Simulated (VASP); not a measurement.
**Si10C10Cl: single point with LDA**

The system is Si10C10Cl, a slab with vacuum.

```
Si C Cl
1.0
     6.16597    0.00000    0.00000
     0.00000    8.72000    0.00000
     0.00000    0.00000   21.66597
Si C Cl
20 20 2
Direct
  0.00000 0.00000 0.11539
  0.75000 0.25000 0.18654
  0.25000 0.25000 0.18654
  0.50000 0.00000 0.11539
  0.50058 0.00521 0.25671
  0.25222 0.25288 0.33159
  0.74851 0.25200 0.33235
  0.00010 0.00530 0.25668
  0.00263 0.02146 0.38833
  0.49883 0.02246 0.38887
  0.00000 0.50000 0.11539
  0.75000 0.75000 0.18654
  0.25000 0.75000 0.18654
  0.50000 0.50000 0.11539
  0.50186 0.50141 0.25807
  0.25151 0.75322 0.32572
  0.75090 0.74942 0.33051
  0.99807 0.50312 0.25649
  0.98887 0.52622 0.38901
  0.50975 0.50856 0.40152
  0.00000 0.37500 0.18654
  0.50000 0.37500 0.18654
  0.75000 0.12500 0.11539
  0.25000 0.12500 0.11539
  0.49902 0.37844 0.33104
  0.00163 0.37598 0.32959
  0.25035 0.12911 0.25828
  0.75024 0.12964 0.25863
  0.75144 0.11808 0.39891
  0.24992 0.12229 0.39806
  0.00000 0.87500 0.18654
  0.50000 0.87500 0.18654
  0.75000 0.62500 0.11539
  0.25000 0.62500 0.11539
  0.50097 0.87242 0.32818
  0.00101 0.87215 0.32754
  0.25029 0.62395 0.25761
  0.74944 0.62689 0.25787
  0.74914 0.62925 0.40073
  0.25121 0.62842 0.39885
  0.49153 0.39768 0.48566
  0.24414 0.76522 0.46178
```

* Program: VASP 6.6.1
* Task: single point
* Functional: LDA
* Potentials or basis: VASP PAW LDA potentials, release 64 (Si, C, Cl)
* Cutoff: 520 eV
* k mesh: 3 × 2 × 1
* Occupations: gaussian, width 0.03 eV
* Spin: no spin polarisation

- Largest force: 3.561 eV/Å
- Band gap on the k mesh: zero (bands 87 and 88 overlap by 0.01 eV)

Forces in eV/Å, atoms in the order of the input:
```
Si   0.006  2.881  1.710
Si  -0.044 -0.186 -0.927
Si   0.059 -0.181 -0.926
Si  -0.002  2.891  1.713
Si   0.002 -0.015 -0.027
Si  -0.005  0.050  0.071
Si   0.005  0.033  0.071
Si  -0.002 -0.014 -0.026
Si   0.011  0.036  0.000
Si  -0.010  0.038  0.002
Si  -0.019  3.038  1.779
Si  -0.045 -0.386 -0.949
Si   0.026 -0.407 -1.142
Si   0.038  3.034  1.864
Si  -0.009  0.000 -0.016
Si   0.009 -0.021  0.069
Si  -0.008  0.019  0.064
Si   0.008 -0.013 -0.023
Si   0.024  0.084 -0.014
Si  -0.039  0.005  0.159
C   -0.021 -0.810 -0.363
C    0.024 -0.750 -0.247
C    0.009 -1.963 -0.171
C   -0.017 -1.948 -0.193
C    0.016 -0.013  0.016
C   -0.019  0.037  0.007
C   -0.001 -0.021  0.008
C   -0.002 -0.029  0.002
C   -0.015 -0.106 -0.338
C    0.015 -0.131 -0.313
C    0.007 -0.639 -0.240
C    0.003 -0.637 -0.224
C   -0.006 -1.975 -0.246
C   -0.013 -1.911 -0.203
C   -0.017  0.050  0.024
C    0.012  0.041  0.037
C   -0.007  0.027 -0.005
C    0.010 -0.003  0.005
C    0.025 -0.179 -0.276
C   -0.030  0.177  0.119
Cl   0.000  0.167 -0.379
Cl   0.024 -0.270 -0.473
```

Levels at points of the mesh, in eV from the Fermi level:
| k point | band 84 | band 85 | band 86 | band 87 | band 88 | band 89 | band 90 | band 91 |
| --- | --- | --- | --- | --- | --- | --- | --- | --- |
| (0.00, 0.00, 0.00) | -0.54 | -0.46 | -0.14 | -0.03 | -0.01 | 0.32 | 0.45 | 0.58 |
| (0.00, 0.50, 0.00) | -0.49 | -0.38 | -0.09 | 0.00 | 0.21 | 0.26 | 0.75 | 0.92 |

It took 21 min on 1 thread of Intel(R) Xeon(R) Platinum 8375C CPU @ 2.90GHz (Ice Lake) (shared host), peak memory 0.91 GiB.

Caveat: the k points lie up to 0.36 Å⁻¹ apart; there is no dipole correction, which matters where the two faces differ.
